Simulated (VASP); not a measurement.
Wanted: the native input for a VASP 6.6.1 run.

```yaml
Task: single point
Functional: HSE06
Potentials_or_basis: VASP PAW PBE potentials, release 64 (Pb_d, F)
Cutoff: 520 eV
k_mesh: 6 × 6 × 6
Occupations: gaussian, width 0.05 eV
Spin: no spin polarisation
Dipole_correction: no
Grid_for_exact_exchange_PRECFOCK: Normal
Further_INCAR_settings: ALGO = Normal; EDIFF = 1e-07; NBANDS = 21
Share_of_exact_exchange: 0.25
Screening_parameter: 0.2079 1/Å
```

Crystal: PbF2.

```
CELL_PARAMETERS angstrom
0.00000 3.00036 3.00036
3.00036 0.00000 3.00036
3.00036 3.00036 0.00000
ATOMIC_POSITIONS crystal
Pb 0.00000 0.00000 0.00000
F 0.25000 0.25000 0.25000
F 0.75000 0.75000 0.75000
```

These files were run (other wordings do the same):

POSCAR

```
PbF2
1.0
    0.0000000000      3.0003644987      3.0003644987
    3.0003644987      0.0000000000      3.0003644987
    3.0003644987      3.0003644987      0.0000000000
Pb F
1 2
Direct
    0.0000000000      0.0000000000      0.0000000000
    0.2500000000      0.2500000000      0.2500000000
    0.7500000000      0.7500000000      0.7500000000
```

INCAR.step1

```
SYSTEM = PbF2
PREC = Accurate
ENCUT = 520
EDIFF = 1E-5
ISMEAR = 0
SIGMA = 0.05
LREAL = .False.
LASPH = .True.
NELM = 100
ALGO = Normal
ISIF = 2
LWAVE = .True.
LCHARG = .False.
GGA = PE
NBANDS = 21
KPAR = 2
```

INCAR.step2

```
SYSTEM = PbF2
PREC = Accurate
ENCUT = 520
EDIFF = 1E-7
ISMEAR = 0
SIGMA = 0.05
LREAL = .False.
LASPH = .True.
NELM = 100
ALGO = Normal
ISIF = 2
LWAVE = .False.
LCHARG = .False.
GGA = PE
LHFCALC = .True.
HFSCREEN = 0.2079
PRECFOCK = Normal
ISTART = 1
NBANDS = 21
KPAR = 2
```

KPOINTS

```
Automatic mesh
0
Gamma
  6 6 6
  0 0 0
```

Potentials or basis: VASP PAW PBE potentials, release 64 (Pb_d, F).

Run with:

```console
$ cat potpaw_PBE.64/Pb_d/POTCAR potpaw_PBE.64/F/POTCAR > POTCAR
$ cp INCAR.step1 INCAR
$ mpirun -np 2 vasp_std > vasp.out
$ cp INCAR.step2 INCAR
$ mpirun -np 2 vasp_std > vasp.out
```

Results of the run:

```yaml
Pressure: -1.7 GPa
Band_gap_on_the_k_mesh: 5.78 eV (least direct gap 5.88 eV)
```

Caveat: the PAW data sets were made with another functional, which shifts forces and pressure a little; spin-orbit coupling is left out, which moves the levels of the heavy elements.

Run time: 25 min on 2 MPI ranks on Intel(R) Xeon(R) Platinum 8488C (Sapphire Rapids) (shared host), peak memory 0.3 GiB a rank.
